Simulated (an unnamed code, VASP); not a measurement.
One calculation of SnO2, two programs

POSCAR

```
SnO2
1.0
    0.0000000000      0.0000000000     -3.2007107590
   -4.7598182097      0.0000000000      0.0000000000
   -3.1733708004      9.5201150501      0.0000000000
Sn O
4 8
Direct
    0.5000000000     -0.1343650500      0.9515000000
    0.5000000000      0.1989849500      0.4515000000
    1.0000000000     -0.1343400500      0.2015000000
    1.0000000000     -0.4676900500      0.7015000000
    0.0000000000      0.1244564128      0.8544791092
    0.0000000000      0.4578064128      0.3544791092
    0.5000000000     -0.3382362430      0.7985208908
    0.5000000000     -0.0048862430      0.2985208908
    0.5000000000      0.7362061430      0.1044791092
    0.5000000000      0.4028561430      0.6044791092
    1.0000000000      0.2735134872      0.0485208908
    1.0000000000     -0.0598365128      0.5485208908
```

File INCAR.step1:

```
SYSTEM = SnO2
ALGO = Normal ; EDIFF = 1E-4
ENCUT = 520 ; GGA = PE
ISMEAR = 0 ; LASPH = .TRUE.
LCHARG = .FALSE. ; LREAL = .FALSE.
LWAVE = .TRUE. ; NBANDS = 64
NELM = 80 ; PREC = Accurate
SIGMA = 0.05
```

INCAR.step2

```
SYSTEM = SnO2
ALGO = Normal ; EDIFF = 1E-6
ENCUT = 520 ; ISIF = 2
ISMEAR = 0 ; ISTART = 1
LASPH = .TRUE. ; LCHARG = .TRUE.
LELF = .TRUE. ; LMIXTAU = .TRUE.
LREAL = .FALSE. ; LVHAR = .TRUE.
LWAVE = .FALSE. ; METAGGA = R2SCAN
NBANDS = 64 ; NELM = 80
PREC = Accurate ; SIGMA = 0.05
```

File KPOINTS:

```
k-points
0
G
  8 6 3
  0 0 0
```

Input for the unnamed code:

```yaml
crystal:
  lattice:
    - [0.0, 0.0, -3.200710759]
    - [-4.7598182097, 0.0, 0.0]
    - [-3.1733708004, 9.5201150501, 0.0]
  atoms:
    - { symbol: Sn, position: [0.5, -0.13436505, 0.9515] }
    - { symbol: Sn, position: [0.5, 0.19898495, 0.4515] }
    - { symbol: Sn, position: [1.0, -0.13434005, 0.2015] }
    - { symbol: Sn, position: [1.0, -0.46769005, 0.7015] }
    - { symbol: O, position: [0.0, 0.1244564128, 0.8544791092] }
    - { symbol: O, position: [0.0, 0.4578064128, 0.3544791092] }
    - { symbol: O, position: [0.5, -0.338236243, 0.7985208908] }
    - { symbol: O, position: [0.5, -0.004886243, 0.2985208908] }
    - { symbol: O, position: [0.5, 0.736206143, 0.1044791092] }
    - { symbol: O, position: [0.5, 0.402856143, 0.6044791092] }
    - { symbol: O, position: [1.0, 0.2735134872, 0.0485208908] }
    - { symbol: O, position: [1.0, -0.0598365128, 0.5485208908] }
basis:
  ecutwfc: 500
kpoints:
  mp_grid: { grid: [8, 6, 3] }
hamiltonian:
  xc: r2scan
scf:
  occupations: { method: gaussian, width: 0.05 }
output:
  forces: true
  stress: true
  eigenvalues: true
```

Alike in both runs: task single point; functional r2SCAN; k mesh 8 × 6 × 3; occupations gaussian, width 0.05 eV; no spin polarisation.

```csv
,VASP,unnamed code
version,VASP 6.6.1,unnamed code
potentials or method,"VASP PAW PBE potentials, release 64 (Sn_d, O)","scalar-relativistic, plane waves, PAW"
plane-wave cutoff (eV),520,500
valence electrons in the cell,104,104
```

The unnamed code gave:

```
gap on the k mesh at the Fermi level (eV)                     : none
pressure (GPa)                                                : 24.8
traceless stress, the component that is largest in VASP (GPa) : 47.42
rms of the force components (eV/Å)                            : 9.645
```

Q: What did VASP give for the same quantities?

A: gap on the k mesh at the Fermi level (eV): none; pressure (GPa): 22.7; traceless stress, the component that is largest in VASP (GPa): 41.13; rms of the force components (eV/Å): 8.273.

VASP's potentials were made for PBE, not for r2SCAN. Atom by atom the forces differ by 1.382 eV/Å (rms over components). A gap of «none» marks a metal or a gap that the smearing closes.

Cost of the runs:

|  | unnamed code | VASP |
| --- | --- | --- |
| wall time | 28 s | not given |
| run on | 2 threads | 1 core |
| processor | Intel Xeon 6975P-C (Granite Rapids) | virtual AMD Turin |
| launch command | `dft run input.yaml --threads 2 --pin off --max-ram 5120MiB --backend cpu --events-out ev --progress --plain --runs-dir out` | `mpirun -np 1 vasp_std > vasp.out` |

Each time is that of a single run on a host shared with other jobs, which can slow it. A run may also have computed things that aren't shown. The unnamed code was a development build.
